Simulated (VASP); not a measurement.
# Al2Pt (Fm-3m) in VASP: single point with PBE

Aim: the single point of Al2Pt with PBE.

Everything below comes from runs of VASP 6.6.1. Logs are shortened: lines on timing, memory, paths and dates and some standing lists are left out, and cuts for length are marked.

**1. The cell of the first run**

It takes space group Fm-3m (No. 225, cubic). Conventional cell: a = 5.902 Å, b = 5.902 Å, c = 5.902 Å, α = 90.00°, β = 90.00°, γ = 90.00°. Pt (site symmetry m-3m) has 8 Al at 2.56 Å within 3.4 Å. Within 3.4 Å of Al (site symmetry -43m) lie 4 Pt at 2.56 Å and 6 Al at 2.95 Å.

**2. Single point, PBE**

Input file POSCAR:

```
Al2Pt
1.0
    0.0000000000      2.9512120000      2.9512120000
    2.9512120000      0.0000000000      2.9512120000
    2.9512120000      2.9512120000      0.0000000000
Pt Al
1 2
Direct
    0.0000000000      0.0000000000      0.0000000000
    0.2500000000      0.2500000000      0.2500000000
    0.7500000000      0.7500000000      0.7500000000
```

Input file INCAR.step1:

```
SYSTEM = Al2Pt
PREC = Accurate
ENCUT = 400
EDIFF = 1E-6
ISMEAR = -1
SIGMA = 0.1
LREAL = .False.
LASPH = .True.
NELM = 120
ALGO = Normal
ISIF = 2
LWAVE = .False.
LCHARG = .True.
LMAXMIX = 4
GGA = PE
NBANDS = 15
GGA_COMPAT = .False.
NEDOS = 2001
LORBIT = 11
```

Input file KPOINTS.step1:

```
Automatic mesh
0
Gamma
  10 10 10
  0 0 0
```

Input file INCAR.step2:

```
SYSTEM = Al2Pt
PREC = Accurate
ENCUT = 400
EDIFF = 1E-6
ISMEAR = -5
SIGMA = 0.1
LREAL = .False.
LASPH = .True.
NELM = 120
ALGO = Normal
ISIF = 2
LWAVE = .False.
LCHARG = .False.
LMAXMIX = 4
GGA = PE
LORBIT = 11
NBANDS = 15
NEDOS = 1001
ICHARG = 11
GGA_COMPAT = .False.
```

Input file KPOINTS.step2:

```
Automatic mesh
0
Gamma
  15 15 15
  0 0 0
```

Potentials or basis: VASP PAW PBE potentials, release 64 (Pt, Al).

Run with:

```
$ cat potpaw_PBE.64/Pt/POTCAR potpaw_PBE.64/Al/POTCAR > POTCAR
$ cp INCAR.step1 INCAR
$ cp KPOINTS.step1 KPOINTS
$ mpirun -np 1 vasp_std > vasp.out
$ cp INCAR.step2 INCAR
$ cp KPOINTS.step2 KPOINTS
$ mpirun -np 1 vasp_std > vasp.out
```

OUTCAR:

```text
SYSTEM = Al2Pt
   PREC = Accurate
   ENCUT = 400
   EDIFF = 1E-6
   ISMEAR = -5
   LREAL = .False.
   LASPH = .True.
   NELM = 120
   ISIF = 2
   GGA = PE
   LORBIT = 11
   ICHARG = 11

 ion  position               nearest neighbor table
   1  0.000  0.000  0.000-   3 2.56   3 2.56   3 2.56   2 2.56   3 2.56   2 2.56   2 2.56   2 2.56

   2  0.250  0.250  0.250-   1 2.56   1 2.56   1 2.56   1 2.56   3 2.95   3 2.95   3 2.95   3 2.95
                             3 2.95   3 2.95
   3  0.750  0.750  0.750-   1 2.56   1 2.56   1 2.56   1 2.56   2 2.95   2 2.95   2 2.95   2 2.95
                             2 2.95   2 2.95

  LATTYP: Found a face centered cubic cell.
 ALAT       =     5.9024240000

  Lattice vectors:

 A1 = (   0.0000000000,   2.9512120000,   2.9512120000)
 A2 = (   2.9512120000,   0.0000000000,   2.9512120000)
 A3 = (   2.9512120000,   2.9512120000,   0.0000000000)

Analysis of symmetry for initial positions (statically):
=====================================================================
 Subroutine PRICEL returns:
 Original cell was already a primitive cell.

 Routine SETGRP: Setting up the symmetry group for a
 face centered cubic supercell.

 Subroutine GETGRP returns: Found 48 space group operations
 (whereof 48 operations were pure point group operations)
 out of a pool of 48 trial point group operations.

The static configuration has the point symmetry O_h .

Analysis of symmetry for dynamics (positions and initial velocities):
=====================================================================
 Subroutine PRICEL returns:
 Original cell was already a primitive cell.

 Routine SETGRP: Setting up the symmetry group for a
 face centered cubic supercell.

 Subroutine GETGRP returns: Found 48 space group operations
 (whereof 48 operations were pure point group operations)
 out of a pool of 48 trial point group operations.

The dynamic configuration has the point symmetry O_h .

 Subroutine INISYM returns: Found 48 space group operations
 (whereof 48 operations are pure point group operations),
 and found     1 'primitive' translations

----------------------------------------------------------------------------------------

                                     Primitive cell

  volume of cell :      51.4081

  direct lattice vectors                    reciprocal lattice vectors
     0.000000000  2.951212000  2.951212000    -0.169421919  0.169421919  0.169421919
     2.951212000  0.000000000  2.951212000     0.169421919 -0.169421919  0.169421919
     2.951212000  2.951212000  0.000000000     0.169421919  0.169421919 -0.169421919

  length of vectors
     4.173644036  4.173644036  4.173644036     0.293447371  0.293447371  0.293447371

  position of ions in fractional coordinates (direct lattice)
     0.000000000  0.000000000  0.000000000
     0.250000000  0.250000000  0.250000000
     0.750000000  0.750000000  0.750000000

  ion indices of the primitive-cell ions
   primitive index   ion index
                 1           1
                 2           2
                 3           3

----------------------------------------------------------------------------------------

 KPOINTS: Automatic mesh

Automatic generation of k-mesh.
 Grid dimensions read from file:
 generate k-points for:   15   15   15

 Generating k-lattice:

  Cartesian coordinates                     Fractional coordinates (reciprocal lattice)
    -0.011294795  0.011294795  0.011294795     0.066666667  0.000000000  0.000000000
     0.011294795 -0.011294795  0.011294795     0.000000000  0.066666667  0.000000000
     0.011294795  0.011294795 -0.011294795     0.000000000  0.000000000  0.066666667

  Length of vectors
     0.019563158  0.019563158  0.019563158

  Shift w.r.t. Gamma in fractional coordinates (k-lattice)
     0.000000000  0.000000000  0.000000000

 TETIRR: Found    484 inequivalent tetrahedra from    20250

 Subroutine IBZKPT returns following result:
 ===========================================

 Found    120 irreducible k-points:

 Following reciprocal coordinates:
            Coordinates               Weight
  0.000000  0.000000  0.000000      1.000000
  0.066667  0.000000  0.000000      8.000000
  0.133333  0.000000  0.000000      8.000000
  0.200000  0.000000  0.000000      8.000000
  0.266667  0.000000  0.000000      8.000000
  0.333333  0.000000  0.000000      8.000000
[... 16 lines left out ...]
  0.133333  0.133333  0.000000      6.000000
  0.200000  0.133333  0.000000     24.000000
 [... further k-points ...]
   k-points           NKPTS =    120   k-points in BZ     NKDIM =    120   number of bands    NBANDS=     15
   number of dos      NEDOS =   1001   number of ions     NIONS =      3
   total plane-waves  NPLWV =  21952
   dimension x,y,z NGX =    28 NGY =   28 NGZ =   28
   dimension x,y,z NGXF=    56 NGYF=   56 NGZF=   56
   ions per type =               1   2
   NGX,Y,Z   is equivalent  to a cutoff of  11.15, 11.15, 11.15 a.u.
   NGXF,Y,Z  is equivalent  to a cutoff of  22.31, 22.31, 22.31 a.u.
 SYSTEM =  Al2Pt
   PREC   = accura    normal or accurate (medium, high low for compatibility)
   ISTART =      0    job   : 0-new  1-cont  2-samecut
   ICHARG =     11    charge: 1-file 2-atom 10-const
   ISPIN  =      1    spin polarized calculation?
   LNONCOLLINEAR =      F non collinear calculations
   LSORBIT =      F    spin-orbit coupling
   LASPH  =      T    aspherical Exc in radial PAW
   ENCUT  =  400.0 eV  29.40 Ry    5.42 a.u.   6.81  6.81  6.81*2*pi/ulx,y,z
   NELM   =    120;   NELMIN=  2; NELMDL=  0     # of ELM steps
   EDIFF  = 0.1E-05   stopping-criterion for ELM
   LREAL  =      F    real-space projection
   EDIFFG = 0.1E-04   stopping-criterion for IOM
   NSW    =      0    number of steps for IOM
   IBRION =     -1    ionic relax: 0-MD 1-quasi-New 2-CG
   NFREE  =      0    steps in history (QN), initial steepest desc. (CG)
   ISIF   =      2    stress and relaxation
   ISYM   =      2    0-nonsym 1-usesym 2-fastsym
   POTIM  = 0.5000    time-step for ionic-motion
   TEBEG  =    0.0;   TEEND  =   0.0 temperature during run
   PSTRESS=    0.0 pullay stress
   NELECT =      16.0000    total number of electrons
   NUPDOWN=      -1.0000    fix difference up-down
   EMIN   =  10.00;   EMAX   =-10.00  energy-range for DOS
   EFERMI =   0.00;   METHOD = LEGACY
   ISMEAR =    -5;   SIGMA  =   0.10  broadening in eV -4-tet -1-fermi 0-gaus
   EFERMI_NEDOS =   21; number of points for ismear=-14 and -15
   IALGO  =     38    algorithm
   IMIX   =      4    mixing-type and parameters
     AMIX     =   0.40;   BMIX     =  1.00
     AMIX_MAG =   1.60;   BMIX_MAG =  1.00
  volume/ion in A,a.u.               =      17.14       115.64
  Fermi-wavevector in a.u.,A,eV,Ry     =   1.109442  2.096540 16.746874  1.230861
  Thomas-Fermi vector in A             =   2.245981
   LORBIT       =     11    0 simple, 1 ext, 2 COOP (PROOUT), +10 PAW based schemes
   GGA     = PE    functional components
   LHFCALC =     F    Hartree Fock is set to
   AEXX    =    0.0000 exact exchange contribution
   IVDW    =     0    specifies the selected vdW correction
   LEPSILON=     F    determine dielectric tensor
   LRPA    =     F    only Hartree local field effects (RPA)
 non-spin polarized calculation
 Fermi weights with tetrahedron method with Bloechl corrections
  energy-cutoff  :      400.00
  volume of cell :       51.41
 maximum number of plane-waves:       951

 number of electron      15.9999997 magnetization

 Free energy of the ion-electron system (eV)
  ---------------------------------------------------
  ext. energy  EPLUGINS =         0.00000000
  ---------------------------------------------------
  free energy    TOTEN  =       -16.24374231 eV

  energy without entropy =      -16.24374231  energy(sigma->0) =      -16.24374231

 E-fermi :   7.9543     XC(G=0): -10.7181

 val. band max:        7.9737055059   @ k =   0.2667   0.1333   0.0667
 cond. band min:       7.9178598040   @ k =   0.3333   0.2667   0.0000
 fundamental gap:     -0.0558457019
 Fermi energy:         7.9542839831

 k-point     1 :       0.0000    0.0000    0.0000
  band No.  band energies     occupation
      1      -2.3100      2.00000
      2       2.8721      2.00000
      3       2.8721      2.00000
      4       2.8721      2.00000
      5       4.2322      2.00000
      6       4.2322      2.00000
      7      10.9313      0.00000
      8      11.7719      0.00000
      9      11.7719      0.00000
     10      11.7719      0.00000
     11      13.3773      0.00000
     12      13.3773      0.00000
     13      13.3773      0.00000
     14      14.2968      0.00000
     15      14.2968      0.00000

 k-point     2 :       0.0667    0.0000    0.0000
  band No.  band energies     occupation
      1      -2.2485      2.00000
      2       2.8348      2.00000
      3       2.8932      2.00000
      4       2.8932      2.00000
      5       4.2244      2.00000
      6       4.2244      2.00000
      7      10.7283      0.00000
      8      11.1758      0.00000
      9      11.5850      0.00000
     10      11.5850      0.00000
     11      13.5875      0.00000
     12      13.5875      0.00000
     13      13.9341      0.00000
     14      14.1674      0.00000
     15      14.1675      0.00000
[... 365 lines left out ...]
      3       2.9953      2.00000
      4       2.9953      2.00000
      5       4.0679      2.00000
      6       4.3096      2.00000
      7      10.1472      0.00000
      8      10.1472      0.00000
      9      10.3662      0.00000
     10      10.9678      0.00000
     11      12.7920      0.00000
     12      14.0200      0.00000
     13      14.6024      0.00000
     14      14.6024      0.00000
     15      15.3364      0.00000

 k-point    24 :       0.2000    0.1333    0.0000
  band No.  band energies     occupation
      1      -1.7603      2.00000
      2       2.5639      2.00000
      3       3.0681      2.00000
      4       3.0699      2.00000
      5       3.9947      2.00000
      6       4.3435      2.00000
      7       8.8852     -0.17285
      8       9.6561      0.00000
      9      10.1656      0.00000
     10      11.2373      0.00000
     11      12.5282      0.00000
     12      14.1579      0.00000
     13      14.6573      0.00000
     14      14.7328      0.00000
     15      15.9244      0.00000

 [... further k-points ...]
[... 5 lines left out ...]
  --------------------------------------------------------------------------------------
  -------------------------------------------------------------------------------------
  Total        0.9145313      0.9145313      0.9145313      0.0000000      0.0000000     -0.0000000
  in kB       28.5021714     28.5021714     28.5021714      0.0000000      0.0000000     -0.0000000
  external PRESSURE =      28.5021714 kB  Pullay stress =       0.0000000 kB

 VOLUME and BASIS-vectors are now :
 -----------------------------------------------------------------------------
  energy-cutoff  :      400.00
  volume of cell :       51.41
      direct lattice vectors                 reciprocal lattice vectors
     0.000000000  2.951212000  2.951212000    -0.169421919  0.169421919  0.169421919
     2.951212000  0.000000000  2.951212000     0.169421919 -0.169421919  0.169421919
     2.951212000  2.951212000  0.000000000     0.169421919  0.169421919 -0.169421919

 POSITION                                       TOTAL-FORCE (eV/Angst)
 -----------------------------------------------------------------------------------
      0.00000      0.00000      0.00000         0.000000     -0.000000      0.000000
      1.47561      1.47561      1.47561        -0.000000      0.000000      0.000000
      4.42682      4.42682      4.42682         0.000000      0.000000     -0.000000
 -----------------------------------------------------------------------------------
    total drift:                               -0.000000     -0.000000      0.000000

  FREE ENERGIE OF THE ION-ELECTRON SYSTEM (eV)
  ---------------------------------------------------
  free  energy   TOTEN  =       -16.2437423123 eV

  energy  without entropy=      -16.2437423123  energy(sigma->0) =      -16.24374231

 total charge

# of ion       s       p       d       tot
------------------------------------------
    1        0.837   0.727   8.167   9.730
    2        0.402   0.365   0.000   0.767
    3        0.402   0.365   0.000   0.767
--------------------------------------------------
tot          1.640   1.457   8.167  11.263
```

Run time: 82 s. Hardware: 1 thread of Intel Xeon 8481C, shared host; peak memory 0.19 GiB.

Results:

* Valence electrons inside the program's atomic spheres: Pt 9.73; Al 0.77

Caveat: spin-orbit coupling is left out, which moves the levels of the heavy elements.
